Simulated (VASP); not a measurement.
Cs2AgBiBr6:

```
Bi Cs Ag Br
1.0
     0.00000    5.61610    5.61610
     5.61610    0.00000    5.61610
     5.61610    5.61610    0.00000
Bi Cs Ag Br
1 2 1 6
Direct
  0.00000 0.00000 0.00000
  0.75000 0.75000 0.75000
  0.25000 0.25000 0.25000
  0.50000 0.50000 0.50000
  0.74945 0.74945 0.25055
  0.25055 0.25055 0.74945
  0.74945 0.25055 0.25055
  0.74945 0.25055 0.74945
  0.25055 0.74945 0.74945
  0.25055 0.74945 0.25055
```

* Program: VASP 6.6.1
* Task: relaxation of cell and atoms
* Functional: r2SCAN
* Potentials or basis: VASP PAW PBE potentials, release 64 (Bi_d, Cs_sv, Ag, Br)
* Cutoff: 600 eV
* k mesh: 4 × 4 × 4
* Occupations: fermi-dirac, width 0.05 eV
* Spin: no spin polarisation

At the start: pressure 1.0 GPa; volume 35.43 Å³/atom.

**Question.** Where does the relaxation end?

**Answer.** Over 5 steps the energy falls by 4.4 meV/atom and the volume is 36.49 Å³/atom (+3.0 %); space group Fm-3m (No. 225, to 0.1 Å) before and after.

Step by step:
```csv
step,energy change (eV),largest force (eV/Å),pressure (GPa),volume (Å³)
1,0.0000,0.2478,1.02,354.27
2,-0.0435,0.0226,-0.05,365.96
3,-0.0436,0.0275,-0.03,365.67
4,-0.0438,0.0179,-0.02,365.39
5,-0.0439,0.0005,0.00,364.89
```

Final structure:
```xyz
10
Lattice="0.0000 5.6717 5.6717 5.6717 0.0000 5.6717 5.6717 5.6717 0.0000" Properties=species:S:1:pos:R:3 pbc="T T T"
Bi    0.0000    0.0000    0.0000
Cs    8.5075    8.5075    8.5075
Cs    2.8358    2.8358    2.8358
Ag    5.6717    5.6717    5.6717
Br    5.6717    5.6717    8.4857
Br    5.6717    5.6717    2.8576
Br    2.8576    5.6717    5.6717
Br    5.6717    8.4857    5.6717
Br    8.4857    5.6717    5.6717
Br    5.6717    2.8576    5.6717
```

Caveat: the PAW data sets were made with another functional, which shifts forces and pressure a little.

Time and hardware: the r2SCAN cell relaxation behind this (10 atoms in its input) took 20 min on 2 MPI ranks of AMD EPYC 9R45 (Zen 5). The command was `mpirun -np 2 vasp_std > vasp.out`. The host was shared with other jobs, which can slow a run.
